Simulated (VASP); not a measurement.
# SiO2 (P1) in VASP: notebook

Runs on SiO2. Level: HSE06. Tasks: single point.

Program: VASP 6.6.1. These are calculated values, not measurements. Logs are shortened: lines on timing, memory, paths and dates and some standing lists are left out, and cuts for length are marked.

### 1 The cell of the first run

The typed cell holds 6 atoms: a = 5.063 Å, b = 5.063 Å, c = 5.063 Å, α = 121.42°, β = 121.42°, γ = 87.56°.

### 2 Single point, HSE06

Input file POSCAR:

```
SiO2
1.0
   -2.4772900000      2.4772900000      3.6556710000
    2.4772900000     -2.4772900000      3.6556710000
    2.4772900000      2.4772900000     -3.6556710000
Si O
2 4
Direct
    0.0184710000     -0.0052360000      0.0031190000
    0.7511570000      0.2565980000      0.4889240000
    0.3717230000      0.2158500000      0.3382970000
    0.9651200000      0.6209520000      0.8445200000
    0.7710510000      0.1283340000      0.1488890000
    0.8497380000      0.0376200000      0.6501180000
```

Input file INCAR.step1:

```
PREC     = Accurate       # precision mode
ENCUT    = 520            # plane-wave cutoff, eV
EDIFF    = 1E-5           # SCF threshold, eV
ISMEAR   = 0              # smearing method
SIGMA    = 0.01           # smearing width, eV
LREAL    = F              # projectors in reciprocal space
LASPH    = T              # aspherical terms in the spheres
NELM     = 120            # most SCF steps
ALGO     = Normal         # electronic algorithm
ISIF     = 2              # what is computed and relaxed
LWAVE    = T              # write WAVECAR
LCHARG   = F              # write CHGCAR
GGA      = PE             # functional
NBANDS   = 25             # bands
GGA_COMPAT= F
```

Input file INCAR.step2:

```
PREC     = Accurate       # precision mode
ENCUT    = 520            # plane-wave cutoff, eV
EDIFF    = 1E-6           # SCF threshold, eV
ISMEAR   = 0              # smearing method
SIGMA    = 0.01           # smearing width, eV
LREAL    = F              # projectors in reciprocal space
LASPH    = T              # aspherical terms in the spheres
NELM     = 120            # most SCF steps
ALGO     = Normal         # electronic algorithm
ISIF     = 2              # what is computed and relaxed
LWAVE    = F              # write WAVECAR
LCHARG   = F              # write CHGCAR
GGA      = PE             # functional
LHFCALC  = T              # exact exchange
HFSCREEN = 0.2079         # screening, 1/A
PRECFOCK = Normal       
ISTART   = 1            
NBANDS   = 25             # bands
GGA_COMPAT= F
```

Input file KPOINTS:

```
regular mesh
0
Gamma
  1 1 1
```

Potentials or basis: VASP PAW PBE potentials, release 64 (Si, O).

Command:

```bash
$ cat potpaw_PBE.64/Si/POTCAR potpaw_PBE.64/O/POTCAR > POTCAR
$ cp INCAR.step1 INCAR
$ mpirun -np 1 vasp_gam > vasp.out
$ cp INCAR.step2 INCAR
$ mpirun -np 1 vasp_gam > vasp.out
```

OUTCAR:

```text
PREC = Accurate
   ENCUT = 520
   EDIFF = 1E-6
   ISMEAR = 0
   LREAL = F
   LASPH = T
   NELM = 120
   ISIF = 2
   GGA = PE
   LHFCALC = T
   HFSCREEN = 0.2079
   PRECFOCK = Normal
   ISTART = 1

 ion  position               nearest neighbor table
   1  0.018  0.995  0.003-   3 1.54   4 1.59   6 1.66   5 1.72   2 3.01   2 3.03   2 3.09
   2  0.751  0.257  0.489-   5 1.55   4 1.58   6 1.62   3 1.63   1 3.01   1 3.03   1 3.09
   3  0.372  0.216  0.338-   1 1.54   2 1.63
   4  0.965  0.621  0.845-   2 1.58   1 1.59
   5  0.771  0.128  0.149-   2 1.55   1 1.72
   6  0.850  0.038  0.650-   2 1.62   1 1.66

  LATTYP: Found a body centered tetragonal cell.
 ALAT       =     4.9545800000
 C/A-ratio  =     1.4756734173

  Lattice vectors:

 A1 = (  -2.4772900000,   2.4772900000,   3.6556710000)
 A2 = (   2.4772900000,  -2.4772900000,   3.6556710000)
 A3 = (   2.4772900000,   2.4772900000,  -3.6556710000)

Analysis of symmetry for initial positions (statically):
=====================================================================
 Subroutine PRICEL returns:
 Original cell was already a primitive cell.

 Routine SETGRP: Setting up the symmetry group for a
 body centered tetragonal supercell.

 Subroutine GETGRP returns: Found  1 space group operations
 (whereof  1 operations were pure point group operations)
 out of a pool of 16 trial point group operations.

The static configuration has the point symmetry C_1 .

Analysis of symmetry for dynamics (positions and initial velocities):
=====================================================================
 Subroutine PRICEL returns:
 Original cell was already a primitive cell.

 Routine SETGRP: Setting up the symmetry group for a
 body centered tetragonal supercell.

 Subroutine GETGRP returns: Found  1 space group operations
 (whereof  1 operations were pure point group operations)
 out of a pool of 16 trial point group operations.

The dynamic configuration has the point symmetry C_1 .

 Subroutine INISYM returns: Found  1 space group operations
 (whereof  1 operations are pure point group operations),
 and found     1 'primitive' translations

----------------------------------------------------------------------------------------

                                     Primitive cell

  volume of cell :      89.7389

  direct lattice vectors                    reciprocal lattice vectors
    -2.477290000  2.477290000  3.655671000     0.000000000  0.201833455  0.136773796
     2.477290000 -2.477290000  3.655671000     0.201833455  0.000000000  0.136773796
     2.477290000  2.477290000 -3.655671000     0.201833455  0.201833455  0.000000000

  length of vectors
     5.063384436  5.063384436  5.063384436     0.243811023  0.243811023  0.285435610

  position of ions in fractional coordinates (direct lattice)
     0.018471000  0.994764000  0.003119000
     0.751157000  0.256598000  0.488924000
     0.371723000  0.215850000  0.338297000
     0.965120000  0.620952000  0.844520000
     0.771051000  0.128334000  0.148889000
     0.849738000  0.037620000  0.650118000

  ion indices of the primitive-cell ions
   primitive index   ion index
                 1           1
                 2           2
                 3           3
                 4           4
                 5           5
                 6           6

----------------------------------------------------------------------------------------

 KPOINTS: regular mesh

Automatic generation of k-mesh.
 Grid dimensions read from file:
 generate k-points for:    1    1    1

 Generating k-lattice:

  Cartesian coordinates                     Fractional coordinates (reciprocal lattice)
     0.000000000  0.201833455  0.136773796     1.000000000  0.000000000  0.000000000
     0.201833455  0.000000000  0.136773796     0.000000000  1.000000000  0.000000000
     0.201833455  0.201833455  0.000000000     0.000000000  0.000000000  1.000000000

  Length of vectors
     0.243811023  0.243811023  0.285435610

  Shift w.r.t. Gamma in fractional coordinates (k-lattice)
     0.000000000  0.000000000  0.000000000

 Subroutine IBZKPT returns following result:
 ===========================================

 Found      1 irreducible k-points:

 Following reciprocal coordinates:
            Coordinates               Weight
  0.000000  0.000000  0.000000      1.000000
   k-points           NKPTS =      1   k-points in BZ     NKDIM =      1   number of bands    NBANDS=     25
   number of dos      NEDOS =    301   number of ions     NIONS =      6
   total plane-waves  NPLWV =  64000
   dimension x,y,z NGX =    40 NGY =   40 NGZ =   40
   dimension x,y,z NGXF=    80 NGYF=   80 NGZF=   80
   ions per type =               2   4
   NGX,Y,Z   is equivalent  to a cutoff of  13.13, 13.13, 13.13 a.u.
   NGXF,Y,Z  is equivalent  to a cutoff of  26.27, 26.27, 26.27 a.u.
 SYSTEM =  unknown system
   PREC   = accura    normal or accurate (medium, high low for compatibility)
   ISTART =      1    job   : 0-new  1-cont  2-samecut
   ICHARG =      0    charge: 1-file 2-atom 10-const
   ISPIN  =      1    spin polarized calculation?
   LNONCOLLINEAR =      F non collinear calculations
   LSORBIT =      F    spin-orbit coupling
   LASPH  =      T    aspherical Exc in radial PAW
   ENCUT  =  520.0 eV  38.22 Ry    6.18 a.u.   9.41  9.41  9.41*2*pi/ulx,y,z
   NELM   =    120;   NELMIN=  2; NELMDL=  0     # of ELM steps
   EDIFF  = 0.1E-05   stopping-criterion for ELM
   LREAL  =      F    real-space projection
   EDIFFG = 0.1E-04   stopping-criterion for IOM
   NSW    =      0    number of steps for IOM
   IBRION =     -1    ionic relax: 0-MD 1-quasi-New 2-CG
   NFREE  =      0    steps in history (QN), initial steepest desc. (CG)
   ISIF   =      2    stress and relaxation
   ISYM   =      3    0-nonsym 1-usesym 2-fastsym
   POTIM  = 0.5000    time-step for ionic-motion
   TEBEG  =    0.0;   TEEND  =   0.0 temperature during run
   PSTRESS=    0.0 pullay stress
   NELECT =      32.0000    total number of electrons
   NUPDOWN=      -1.0000    fix difference up-down
   EMIN   =  10.00;   EMAX   =-10.00  energy-range for DOS
   EFERMI =   0.00;   METHOD = LEGACY
   ISMEAR =     0;   SIGMA  =   0.01  broadening in eV -4-tet -1-fermi 0-gaus
   EFERMI_NEDOS =   21; number of points for ismear=-14 and -15
   IALGO  =     38    algorithm
   IMIX   =      1    mixing-type and parameters
     AMIX     =   0.40;   BMIX     =  1.00
     AMIX_MAG =   1.60;   BMIX_MAG =  1.00
  volume/ion in A,a.u.               =      14.96       100.93
  Fermi-wavevector in a.u.,A,eV,Ry     =   1.160908  2.193798 18.336680  1.347708
  Thomas-Fermi vector in A             =   2.297486
   LORBIT       =      0    0 simple, 1 ext, 2 COOP (PROOUT), +10 PAW based schemes
   GGA     = PE    functional components
   LHFCALC =     T    Hartree Fock is set to
   PRECFOCK=normal    Normal, Fast or Accurate (Low or Medium for compatibility)
   ENCUT4O =  -1.0   cutoff for four orbital integrals eV
   NKREDX  =     1    reduce k-point grid by
   NKREDY  =     1    reduce k-point grid by
   NKREDZ  =     1    reduce k-point grid by
   AEXX    =    0.2500 exact exchange contribution
   HFSCREEN=    0.2079 screening length (either q_TF or 0.3 A-1)
   HFSCREENC=   0.2079 screening length for correlation (either q_TF or 0.3 A-1)
   ENCUTFOCK=  -1.0 apply spherical cutoff to Coloumb kernel
   IVDW    =     0    specifies the selected vdW correction
   LEPSILON=     F    determine dielectric tensor
   LRPA    =     F    only Hartree local field effects (RPA)
 non-spin polarized calculation
 Gauss-broadening in eV      SIGMA  =   0.01
  energy-cutoff  :      520.00
  volume of cell :       89.74
 maximum number of plane-waves:      1215
 NGX is ok and might be reduce to    40
  NGX = 30; NGY = 30; NGZ = 30

 number of electron      32.0000000 magnetization

 Free energy of the ion-electron system (eV)
  ---------------------------------------------------
  ext. energy  EPLUGINS =         0.00000000
  ---------------------------------------------------
  free energy    TOTEN  =       -56.87098372 eV

  energy without entropy =      -56.87098372  energy(sigma->0) =      -56.87098372

 E-fermi :  -1.3979     XC(G=0):  -6.7326

 val. band max:       -1.4913232438   @ k =   0.0000   0.0000   0.0000
 cond. band min:       6.0436425653   @ k =   0.0000   0.0000   0.0000
 fundamental gap:      7.5349658091
 Fermi energy:        -1.3979144331

 k-point     1 :       0.0000    0.0000    0.0000
  band No.  band energies     occupation
      1     -22.5416      2.00000
      2     -20.6702      2.00000
      3     -20.1854      2.00000
      4     -19.6550      2.00000
      5     -11.4288      2.00000
      6      -7.6868      2.00000
      7      -7.4437      2.00000
      8      -7.0768      2.00000
      9      -4.4586      2.00000
     10      -4.0993      2.00000
     11      -3.5599      2.00000
     12      -3.3781      2.00000
     13      -3.2514      2.00000
     14      -2.3314      2.00000
     15      -1.6760      2.00000
     16      -1.4913      2.00000
     17       6.0436      0.00000
     18       9.0952      0.00000
     19      10.8709      0.00000
     20      11.0629      0.00000
     21      11.2271      0.00000
     22      11.9805      0.00000
     23      12.8271      0.00000
     24      13.1055      0.00000
     25      13.8138      0.00000

------------------------ aborting loop because EDIFF is reached ----------------------------------------

  FORCE on cell =-STRESS in cart. coord.  units (eV):
  Direction    XX          YY          ZZ          XY          YZ          ZX
  --------------------------------------------------------------------------------------
  -------------------------------------------------------------------------------------
  Total        2.5846472      0.8784487      1.7467722      2.1401407      2.3717023      1.9181243
  in kB       46.1456807     15.6836159     31.1864580     38.2095675     42.3438139     34.2457391
  external PRESSURE =      31.0052516 kB  Pullay stress =       0.0000000 kB

 VOLUME and BASIS-vectors are now :
 -----------------------------------------------------------------------------
  energy-cutoff  :      520.00
  volume of cell :       89.74
      direct lattice vectors                 reciprocal lattice vectors
    -2.477290000  2.477290000  3.655671000     0.000000000  0.201833455  0.136773796
     2.477290000 -2.477290000  3.655671000     0.201833455  0.000000000  0.136773796
     2.477290000  2.477290000 -3.655671000     0.201833455  0.201833455  0.000000000

 POSITION                                       TOTAL-FORCE (eV/Angst)
 -----------------------------------------------------------------------------------
      2.42629     -2.41083      3.69265         1.346758     -4.719726     -1.296697
     -0.01396      2.43637      1.89668         0.125044      0.834687     -2.649631
      0.45192      1.22420      0.91127         2.090574      1.382439      1.480698
      1.23952      2.94472      2.71087         0.728093      1.750040      1.049987
     -1.22336      1.96104      2.74357        -2.308794     -0.925951      1.837282
     -0.40132      3.62238      0.86727        -1.981674      1.678511     -0.421639
 -----------------------------------------------------------------------------------
    total drift:                               -0.000086      0.000059      0.000078

  FREE ENERGIE OF THE ION-ELECTRON SYSTEM (eV)
  ---------------------------------------------------
  free  energy   TOTEN  =       -56.8709837205 eV

  energy  without entropy=      -56.8709837205  energy(sigma->0) =      -56.87098372
```

Run time: 21 s. Hardware: 1 thread of Intel Xeon Platinum 8559C (Emerald Rapids), shared host; peak memory 0.33 GiB.

What came out:

```
Free energy   : -56.8710 eV
Pressure      : 3.1 GPa
Largest force : 5.077 eV/Å
```

Forces in eV/Å, atoms in the order of the input:
```
Si   1.347 -4.720 -1.297
Si   0.125  0.835 -2.650
O    2.091  1.382  1.481
O    0.728  1.750  1.050
O   -2.309 -0.926  1.837
O   -1.982  1.679 -0.422
```

Stress tensor (GPa, compression positive):
```
4.61 3.82 3.42
3.82 1.57 4.23
3.42 4.23 3.12
```

Caveat: the k points lie up to 1.53 Å⁻¹ apart; the PAW data sets were made with another functional, which shifts forces and pressure a little.

### 3 Single point, HSE06

POSCAR is that of step 2.

Input file INCAR.step1:

```
SYSTEM = SiO2
ALGO = Normal
EDIFF = 1E-5
ENCUT = 520
GGA = PE
GGA_COMPAT = .FALSE.
ISIF = 2
ISMEAR = 0
LASPH = .TRUE.
LREAL = .FALSE.
LWAVE = .TRUE.
NBANDS = 25
NELM = 120
PREC = Accurate
SIGMA = 0.01
```

Input file INCAR.step2:

```
SYSTEM = SiO2
ALGO = Normal
EDIFF = 1E-6
ENCUT = 520
GGA = PE
GGA_COMPAT = .FALSE.
HFSCREEN = 0.2079
ISIF = 2
ISMEAR = 0
ISTART = 1
LASPH = .TRUE.
LCHARG = .TRUE.
LELF = .TRUE.
LHFCALC = .TRUE.
LREAL = .FALSE.
LVHAR = .TRUE.
LWAVE = .FALSE.
NBANDS = 25
NELM = 120
PREC = Accurate
PRECFOCK = Normal
SIGMA = 0.01
```

Input file KPOINTS:

```
k-points
0
G
  1 1 1
  0 0 0
```

Potentials or basis: VASP PAW PBE potentials, release 64 (Si, O).

Command:

```bash
$ cat potpaw_PBE.64/Si/POTCAR potpaw_PBE.64/O/POTCAR > POTCAR
$ cp INCAR.step1 INCAR
$ mpirun -np 1 vasp_gam > vasp.out
$ cp INCAR.step2 INCAR
$ mpirun -np 1 vasp_gam > vasp.out
```

OUTCAR:

```text
SYSTEM = SiO2
   EDIFF = 1E-6
   ENCUT = 520
   GGA = PE
   HFSCREEN = 0.2079
   ISIF = 2
   ISMEAR = 0
   ISTART = 1
   LASPH = .TRUE.
   LHFCALC = .TRUE.
   LREAL = .FALSE.
   NELM = 120
   PREC = Accurate
   PRECFOCK = Normal

 ion  position               nearest neighbor table
   1  0.018  0.995  0.003-   3 1.54   4 1.59   6 1.66   5 1.72   2 3.01   2 3.03   2 3.09
   2  0.751  0.257  0.489-   5 1.55   4 1.58   6 1.62   3 1.63   1 3.01   1 3.03   1 3.09
   3  0.372  0.216  0.338-   1 1.54   2 1.63
   4  0.965  0.621  0.845-   2 1.58   1 1.59
   5  0.771  0.128  0.149-   2 1.55   1 1.72
   6  0.850  0.038  0.650-   2 1.62   1 1.66

  LATTYP: Found a body centered tetragonal cell.
 ALAT       =     4.9545800000
 C/A-ratio  =     1.4756734173

  Lattice vectors:

 A1 = (  -2.4772900000,   2.4772900000,   3.6556710000)
 A2 = (   2.4772900000,  -2.4772900000,   3.6556710000)
 A3 = (   2.4772900000,   2.4772900000,  -3.6556710000)

[... 164 lines left out ...]

  energy without entropy =      -56.87098372  energy(sigma->0) =      -56.87098372

 E-fermi :  -1.3979     XC(G=0):  -6.7326

 val. band max:       -1.4913232438   @ k =   0.0000   0.0000   0.0000
 cond. band min:       6.0436425653   @ k =   0.0000   0.0000   0.0000
 fundamental gap:      7.5349658091
 Fermi energy:        -1.3979144331

 k-point     1 :       0.0000    0.0000    0.0000
  band No.  band energies     occupation
      1     -22.5416      2.00000
      2     -20.6702      2.00000
      3     -20.1854      2.00000
      4     -19.6550      2.00000
      5     -11.4288      2.00000
      6      -7.6868      2.00000
[... 17 lines left out ...]
     24      13.1055      0.00000
     25      13.8138      0.00000

------------------------ aborting loop because EDIFF is reached ----------------------------------------

  FORCE on cell =-STRESS in cart. coord.  units (eV):
  Direction    XX          YY          ZZ          XY          YZ          ZX
  --------------------------------------------------------------------------------------
  -------------------------------------------------------------------------------------
  Total        2.5846472      0.8784487      1.7467722      2.1401407      2.3717023      1.9181243
  in kB       46.1456807     15.6836159     31.1864580     38.2095675     42.3438139     34.2457391
  external PRESSURE =      31.0052516 kB  Pullay stress =       0.0000000 kB

 VOLUME and BASIS-vectors are now :
 -----------------------------------------------------------------------------
  energy-cutoff  :      520.00
  volume of cell :       89.74
      direct lattice vectors                 reciprocal lattice vectors
    -2.477290000  2.477290000  3.655671000     0.000000000  0.201833455  0.136773796
     2.477290000 -2.477290000  3.655671000     0.201833455  0.000000000  0.136773796
     2.477290000  2.477290000 -3.655671000     0.201833455  0.201833455  0.000000000

 POSITION                                       TOTAL-FORCE (eV/Angst)
 -----------------------------------------------------------------------------------
      2.42629     -2.41083      3.69265         1.346758     -4.719726     -1.296697
     -0.01396      2.43637      1.89668         0.125044      0.834687     -2.649631
      0.45192      1.22420      0.91127         2.090574      1.382439      1.480698
      1.23952      2.94472      2.71087         0.728093      1.750040      1.049987
     -1.22336      1.96104      2.74357        -2.308794     -0.925951      1.837282
     -0.40132      3.62238      0.86727        -1.981674      1.678511     -0.421639
 -----------------------------------------------------------------------------------
    total drift:                               -0.000086      0.000059      0.000078

  FREE ENERGIE OF THE ION-ELECTRON SYSTEM (eV)
  ---------------------------------------------------
  free  energy   TOTEN  =       -56.8709837205 eV

  energy  without entropy=      -56.8709837205  energy(sigma->0) =      -56.87098372
```

OUTCAR.step1:

```text
SYSTEM = SiO2
   EDIFF = 1E-5
   ENCUT = 520
   GGA = PE
   ISIF = 2
   ISMEAR = 0
[... 240 lines left out ...]
      0.45192      1.22420      0.91127         2.386546      1.432626      1.487436
      1.23952      2.94472      2.71087         0.750812      2.027371      0.984585
     -1.22336      1.96104      2.74357        -2.362873     -1.230823      1.860979
     -0.40132      3.62238      0.86727        -2.171388      1.615773     -0.492630
 -----------------------------------------------------------------------------------
    total drift:                               -0.001427      0.000527      0.000374

  FREE ENERGIE OF THE ION-ELECTRON SYSTEM (eV)
  ---------------------------------------------------
  free  energy   TOTEN  =       -44.8899812423 eV

  energy  without entropy=      -44.8899812423  energy(sigma->0) =      -44.88998124
```

It took 23 s on 1 thread of Intel Xeon Platinum 8559C (Emerald Rapids), shared host; peak memory 0.33 GiB.

Results:

| Property | Result |
| --- | --- |
| Free energy | -56.8710 eV |
| Pressure | 3.1 GPa |
| Largest force | 5.077 eV/Å |

Forces on the atoms (eV/Å):
```
Si   1.347 -4.720 -1.297
Si   0.125  0.835 -2.650
O    2.091  1.382  1.481
O    0.728  1.750  1.050
O   -2.309 -0.926  1.837
O   -1.982  1.679 -0.422
```

Stress tensor (GPa, compression positive):
```
4.61 3.82 3.42
3.82 1.57 4.23
3.42 4.23 3.12
```

Caveat: the k points lie up to 1.53 Å⁻¹ apart; the PAW data sets were made with another functional, which shifts forces and pressure a little.
